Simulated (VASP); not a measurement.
# Ru (P6_3/mmc) in VASP: electric field gradients with r2SCAN

Aim: the electric field gradients of Ru with r2SCAN.

Everything below comes from runs of VASP 6.6.1. Logs are shortened: lines on timing, memory, paths and dates and some standing lists are left out, and cuts for length are marked.

**1. The cell of the first run**

The structure is hexagonal, space group P6_3/mmc (No. 194). The conventional cell has a = 2.706 Å, b = 2.706 Å, c = 4.282 Å, α = 90.00°, β = 90.00°, γ = 120.00°. Ru (site symmetry -6m2) has 12 Ru at 2.65 to 2.71 Å within 3.5 Å.

**2. Electric field gradients, r2SCAN**

The input, POSCAR:

```
Ru
1.0
    2.7057993342      0.0000000000      0.0000000000
   -1.3528996671      2.3432909610      0.0000000000
    0.0000000000      0.0000000000      4.2819000000
Ru
2
Direct
    0.3333333333      0.6666666667      0.2500000000
    0.6666666667      0.3333333333      0.7500000000
```

The input, INCAR.step1:

```
ALGO = Normal ; EDIFF = 1E-5
ENCUT = 460 ; GGA = PE
GGA_COMPAT = False ; ISMEAR = -1
LASPH = True ; LCHARG = False
LREAL = False ; LWAVE = True
NBANDS = 23 ; NELM = 120
PREC = Accurate ; SIGMA = 0.03
```

The input, INCAR.step2:

```
ALGO = Normal ; EDIFF = 1E-8
ENCUT = 460 ; GGA_COMPAT = False
ISIF = 2 ; ISMEAR = -1
ISTART = 1 ; LASPH = True
LCHARG = False ; LEFG = True
LMIXTAU = True ; LREAL = False
LWAVE = False ; METAGGA = R2SCAN
NBANDS = 23 ; NELM = 120
PREC = Accurate ; SIGMA = 0.03
```

The input, KPOINTS:

```
k-points
0
Gamma
  14 14 8
```

Potentials or basis: VASP PAW PBE potentials, release 64 (Ru_sv).

The run is started by

```console
> cat potpaw_PBE.64/Ru_sv/POTCAR > POTCAR
> cp INCAR.step1 INCAR
> mpirun -np 1 vasp_std > vasp.out
> cp INCAR.step2 INCAR
> mpirun -np 1 vasp_std > vasp.out
```

OUTCAR:

```text
EDIFF = 1E-8
   ENCUT = 460
   ISIF = 2
   ISMEAR = -1
   ISTART = 1
   LASPH = True
   LREAL = False
   METAGGA = R2SCAN
   NELM = 120
   PREC = Accurate

 ion  position               nearest neighbor table
   1  0.333  0.667  0.250-   2 2.65   2 2.65   2 2.65   2 2.65   2 2.65   2 2.65
   2  0.667  0.333  0.750-   1 2.65   1 2.65   1 2.65   1 2.65   1 2.65   1 2.65

  LATTYP: Found a hexagonal cell.
 ALAT       =     2.7057993342
 C/A-ratio  =     1.5824898565

  Lattice vectors:

 A1 = (   2.7057993342,   0.0000000000,   0.0000000000)
 A2 = (  -1.3528996671,   2.3432909610,   0.0000000000)
 A3 = (   0.0000000000,   0.0000000000,   4.2819000000)

Analysis of symmetry for initial positions (statically):
=====================================================================
 Subroutine PRICEL returns:
 Original cell was already a primitive cell.

 Routine SETGRP: Setting up the symmetry group for a
 hexagonal supercell.

 Subroutine GETGRP returns: Found 24 space group operations
 (whereof 12 operations were pure point group operations)
 out of a pool of 24 trial point group operations.

The static configuration has the point symmetry D_3d.
 The point group associated with its full space group is D_6h.

Analysis of symmetry for dynamics (positions and initial velocities):
=====================================================================
 Subroutine PRICEL returns:
 Original cell was already a primitive cell.

 Routine SETGRP: Setting up the symmetry group for a
 hexagonal supercell.

 Subroutine GETGRP returns: Found 24 space group operations
 (whereof 12 operations were pure point group operations)
 out of a pool of 24 trial point group operations.

The dynamic configuration has the point symmetry D_3d.
 The point group associated with its full space group is D_6h.

 Subroutine INISYM returns: Found 24 space group operations
 (whereof 12 operations are pure point group operations),
 and found     1 'primitive' translations

----------------------------------------------------------------------------------------

                                     Primitive cell

  volume of cell :      27.1493

  direct lattice vectors                    reciprocal lattice vectors
     2.705799334  0.000000000  0.000000000     0.369576556  0.213375124  0.000000000
    -1.352899667  2.343290961  0.000000000     0.000000000  0.426750249  0.000000000
     0.000000000  0.000000000  4.281900000     0.000000000  0.000000000  0.233541185

  length of vectors
     2.705799334  2.705799334  4.281900000     0.426750249  0.426750249  0.233541185

  position of ions in fractional coordinates (direct lattice)
     0.333333333  0.666666667  0.250000000
     0.666666667  0.333333333  0.750000000

  ion indices of the primitive-cell ions
   primitive index   ion index
                 1           1
                 2           2

----------------------------------------------------------------------------------------

 KPOINTS: k-points

Automatic generation of k-mesh.
 Grid dimensions read from file:
 generate k-points for:   14   14    8

 Generating k-lattice:

  Cartesian coordinates                     Fractional coordinates (reciprocal lattice)
     0.026398325  0.015241080  0.000000000     0.071428571  0.000000000  0.000000000
     0.000000000  0.030482161  0.000000000     0.000000000  0.071428571  0.000000000
     0.000000000  0.000000000  0.029192648     0.000000000  0.000000000  0.125000000

  Length of vectors
     0.030482161  0.030482161  0.029192648

  Shift w.r.t. Gamma in fractional coordinates (k-lattice)
     0.000000000  0.000000000  0.000000000

 Subroutine IBZKPT returns following result:
 ===========================================

 Found    120 irreducible k-points:

 Following reciprocal coordinates:
            Coordinates               Weight
  0.000000  0.000000  0.000000      1.000000
  0.071429 -0.000000  0.000000      6.000000
  0.142857  0.000000  0.000000      6.000000
  0.214286 -0.000000  0.000000      6.000000
  0.285714  0.000000  0.000000      6.000000
  0.357143 -0.000000  0.000000      6.000000
[... 16 lines left out ...]
  0.285714  0.285714  0.000000      6.000000
  0.357143  0.285714  0.000000      6.000000
 [... further k-points ...]
   k-points           NKPTS =    120   k-points in BZ     NKDIM =    120   number of bands    NBANDS=     23
   number of dos      NEDOS =    301   number of ions     NIONS =      2
   total plane-waves  NPLWV =  12000
   dimension x,y,z NGX =    20 NGY =   20 NGZ =   30
   dimension x,y,z NGXF=    40 NGYF=   40 NGZF=   60
   ions per type =               2
   NGX,Y,Z   is equivalent  to a cutoff of  12.29, 12.29, 11.65 a.u.
   NGXF,Y,Z  is equivalent  to a cutoff of  24.58, 24.58, 23.30 a.u.
 SYSTEM =  unknown system
   PREC   = accura    normal or accurate (medium, high low for compatibility)
   ISTART =      1    job   : 0-new  1-cont  2-samecut
   ICHARG =      0    charge: 1-file 2-atom 10-const
   ISPIN  =      1    spin polarized calculation?
   LNONCOLLINEAR =      F non collinear calculations
   LSORBIT =      F    spin-orbit coupling
   LASPH  =      T    aspherical Exc in radial PAW
   ENCUT  =  460.0 eV  33.81 Ry    5.81 a.u.   4.73  4.73  7.49*2*pi/ulx,y,z
   NELM   =    120;   NELMIN=  2; NELMDL=  0     # of ELM steps
   EDIFF  = 0.1E-07   stopping-criterion for ELM
   LREAL  =      F    real-space projection
   EDIFFG = 0.1E-06   stopping-criterion for IOM
   NSW    =      0    number of steps for IOM
   IBRION =     -1    ionic relax: 0-MD 1-quasi-New 2-CG
   NFREE  =      0    steps in history (QN), initial steepest desc. (CG)
   ISIF   =      2    stress and relaxation
   ISYM   =      2    0-nonsym 1-usesym 2-fastsym
   POTIM  = 0.5000    time-step for ionic-motion
   TEBEG  =    0.0;   TEEND  =   0.0 temperature during run
   PSTRESS=    0.0 pullay stress
   NELECT =      32.0000    total number of electrons
   NUPDOWN=      -1.0000    fix difference up-down
   EMIN   =  10.00;   EMAX   =-10.00  energy-range for DOS
   EFERMI =   0.00;   METHOD = LEGACY
   ISMEAR =    -1;   SIGMA  =   0.03  broadening in eV -4-tet -1-fermi 0-gaus
   EFERMI_NEDOS =   21; number of points for ismear=-14 and -15
   IALGO  =     38    algorithm
   IMIX   =      4    mixing-type and parameters
     AMIX     =   0.40;   BMIX     =  1.00
     AMIX_MAG =   1.60;   BMIX_MAG =  1.00
  volume/ion in A,a.u.               =      13.57        91.61
  Fermi-wavevector in a.u.,A,eV,Ry     =   1.729307  3.267916 40.688250  2.990502
  Thomas-Fermi vector in A             =   2.804077
   LORBIT       =      0    0 simple, 1 ext, 2 COOP (PROOUT), +10 PAW based schemes
   METAGGA = R2SCAN    functional components
   LHFCALC =     F    Hartree Fock is set to
   AEXX    =    0.0000 exact exchange contribution
   IVDW    =     0    specifies the selected vdW correction
   LEPSILON=     F    determine dielectric tensor
   LRPA    =     F    only Hartree local field effects (RPA)
 non-spin polarized calculation
  energy-cutoff  :      460.00
  volume of cell :       27.15
 maximum number of plane-waves:       638
 NGX is ok and might be reduce to    20

 number of electron      31.9999993 magnetization

 Free energy of the ion-electron system (eV)
  ---------------------------------------------------
  ext. energy  EPLUGINS =         0.00000000
  ---------------------------------------------------
  free energy    TOTEN  =       -50.94949940 eV

  energy without entropy =      -50.94295736  energy(sigma->0) =      -50.94622838

 E-fermi :  15.0302     XC(G=0): -15.5423

 val. band max:       15.0218802201   @ k =   0.0000   0.0000   0.3750
 cond. band min:      15.0483044401   @ k =   0.2857   0.1429   0.0000
 fundamental gap:      0.0264242200
 Fermi energy:        15.0302029898

 k-point     1 :       0.0000    0.0000    0.0000
  band No.  band energies     occupation
      1     -60.2921      2.00000
      2     -60.0667      2.00000
      3     -30.0407      2.00000
      4     -29.0310      2.00000
      5     -29.0310      2.00000
      6     -28.8484      2.00000
[... 15 lines left out ...]
     22      30.6042      0.00000
     23      33.2275      0.00000
[... 575 lines left out ...]
      1     -60.0587      2.00000
      2     -60.0403      2.00000
      3     -29.6976      2.00000
      4     -29.5011      2.00000
      5     -29.4965      2.00000
      6     -29.3593      2.00000
[... 15 lines left out ...]
     22      29.2247      0.00000
     23      30.5672      0.00000

 [... further k-points ...]

------------------------ aborting loop because EDIFF is reached ----------------------------------------

  FORCE on cell =-STRESS in cart. coord.  units (eV):
  Direction    XX          YY          ZZ          XY          YZ          ZX
  --------------------------------------------------------------------------------------
  -------------------------------------------------------------------------------------
  Total       -0.3565835     -0.3565835     -0.7696535     -0.0000000      0.0000000      0.0000000
  in kB      -21.0432819    -21.0432819    -45.4200385     -0.0000000      0.0000000      0.0000000
  external PRESSURE =     -29.1688674 kB  Pullay stress =       0.0000000 kB

 VOLUME and BASIS-vectors are now :
 -----------------------------------------------------------------------------
  energy-cutoff  :      460.00
  volume of cell :       27.15
      direct lattice vectors                 reciprocal lattice vectors
     2.705799334  0.000000000  0.000000000     0.369576556  0.213375124  0.000000000
    -1.352899667  2.343290961  0.000000000     0.000000000  0.426750249  0.000000000
     0.000000000  0.000000000  4.281900000     0.000000000  0.000000000  0.233541185

 POSITION                                       TOTAL-FORCE (eV/Angst)
 -----------------------------------------------------------------------------------
     -0.00000      1.56219      1.07048        -0.000000      0.000000      0.000000
      1.35290      0.78110      3.21143         0.000000     -0.000000      0.000000
 -----------------------------------------------------------------------------------
    total drift:                               -0.000000      0.000000     -0.000000

  FREE ENERGIE OF THE ION-ELECTRON SYSTEM (eV)
  ---------------------------------------------------
  free  energy   TOTEN  =       -50.9494993988 eV

  energy  without entropy=      -50.9429573634  energy(sigma->0) =      -50.94622838

 Electric field gradients (V/A^2)
---------------------------------------------------------------------
 ion       V_xx      V_yy      V_zz      V_xy      V_xz      V_yz
---------------------------------------------------------------------
   1       5.984     5.987   -11.971     0.002     0.000    -0.000
   2       5.984     5.987   -11.971     0.002    -0.000     0.000
---------------------------------------------------------------------

 Electric field gradients after diagonalization (V/A^2)
 (convention: |V_zz| > |V_xx| > |V_yy|)
----------------------------------------------------------------------
 ion       V_xx      V_yy      V_zz     asymmetry (V_yy - V_xx)/ V_zz
----------------------------------------------------------------------
   1       5.988     5.983   -11.971       0.000
   2       5.988     5.983   -11.971       0.000
----------------------------------------------------------------------

           NMR quadrupolar parameters

 Cq : quadrupolar parameter    Cq=e*Q*V_zz/h
 eta: asymmetry parameters     (V_yy - V_xx)/ V_zz
 Q  : nuclear electric quadrupole moment in mb (millibarn)
----------------------------------------------------------------------
 ion       Cq(MHz)       eta       Q (mb)
----------------------------------------------------------------------
   1      -0.029       0.000       1.000
   2      -0.029       0.000       1.000
----------------------------------------------------------------------
```

Run time: 4.8 min. Hardware: 1 thread of Intel Xeon Platinum 8488C (Sapphire Rapids), shared host; peak memory 0.17 GiB.

Results:

| Quantity | Value |
| --- | --- |
| Free energy | -50.9495 eV |
| Pressure | -2.9 GPa |
| Band gap on the k mesh | zero (bands 16 and 17 overlap by 3.27 eV) |
| Largest electric field gradient by atom | Ru -12.0 V/Å² |

Stress tensor (GPa, compression positive):
```
-2.10  0.00  0.00
 0.00 -2.10  0.00
 0.00  0.00 -4.54
```

Levels at points of the mesh, in eV from the Fermi level:
```tsv
k point	band 13	band 14	band 15	band 16	band 17	band 18	band 19	band 20
(0.00, 0.00, 0.00)	-2.50	-1.98	-1.98	-1.45	-1.45	1.25	1.25	1.35
(0.50, 0.00, 0.00)	-2.17	-1.86	-1.56	1.50	1.93	2.00	4.25	6.42
(0.00, 0.00, 0.50)	-2.86	-2.86	-2.81	-2.81	0.58	0.58	0.58	0.58
(0.50, 0.00, 0.50)	-1.09	-1.09	0.48	0.48	1.77	1.77	3.55	3.55
```

Electric field gradients, principal values (V/Å²):
```csv
atom,least,middle,greatest (by size)
1 Ru,5.983,5.988,-11.971
2 Ru,5.983,5.988,-11.971
```

Caveat: without QUAD_EFG the Cq values of the log hold for a quadrupole moment of 1 mb, not for the nuclei; the PAW data sets were made with another functional, which shifts forces and pressure a little.

The gap in the log of VASP goes by the Fermi energy; the results here count the filled bands.